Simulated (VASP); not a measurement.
Input of a VASP 6.6.1 run:

POSCAR

```
TiW2
1.0
   -1.5871971000      1.5871971000      4.7993902000
    1.5871971000     -1.5871971000      4.7993902000
    1.5871971000      1.5871971000     -4.7993902000
Ti W
1 2
Direct
    0.5000000000      0.5000000000      0.0000000000
    0.8275780000      0.8275780000      0.0000000000
    0.1724220000      0.1724220000      0.0000000000
```

INCAR.step1

```
ALGO = Normal
EDIFF = 1E-5
ENCUT = 550
GGA = PE
GGA_COMPAT = False
ISMEAR = 0
KPAR = 4
LASPH = True
LCHARG = False
LREAL = False
LWAVE = True
NBANDS = 27
NELM = 120
PREC = Accurate
SIGMA = 0.1
```

The input INCAR.step2:

```
ALGO = Normal
EDIFF = 1E-6
ENCUT = 550
GGA_COMPAT = False
ISIF = 2
ISMEAR = 0
ISTART = 1
KPAR = 4
LASPH = True
LCHARG = False
LMIXTAU = True
LREAL = False
LWAVE = False
METAGGA = R2SCAN
NBANDS = 27
NELM = 120
PREC = Accurate
SIGMA = 0.1
```

The input KPOINTS:

```
k-points
0
Gamma
  20 20 20
```

Potentials or basis: VASP PAW PBE potentials, release 64 (Ti_sv, W_sv).

Command:

```bash
$ cat potpaw_PBE.64/Ti_sv/POTCAR potpaw_PBE.64/W_sv/POTCAR > POTCAR
$ cp INCAR.step1 INCAR
$ mpirun -np 4 vasp_std > vasp.out
$ cp INCAR.step2 INCAR
$ mpirun -np 4 vasp_std > vasp.out
```

Question: What does it give for the largest force?

Answer: 0.225 eV/Å.

Question: Predict the band gap on the k mesh.

Answer: Zero (bands 20 and 21 overlap by 1.36 eV).

Question: Predict the pressure.

Answer: -2.2 GPa.

Forces on the atoms (eV/Å):
```
Ti   0.000  0.000  0.000
W    0.000  0.000 -0.225
W    0.000  0.000  0.225
```

Caveat: the PAW data sets were made with another functional, which shifts forces and pressure a little; spin-orbit coupling is left out, which moves the levels of the heavy elements.

Run time: the r2SCAN single point behind this (3 atoms in its input) needed 47 min of wall time on 4 MPI ranks of virtual AMD Turin. The host was shared with other jobs, which can slow a run.
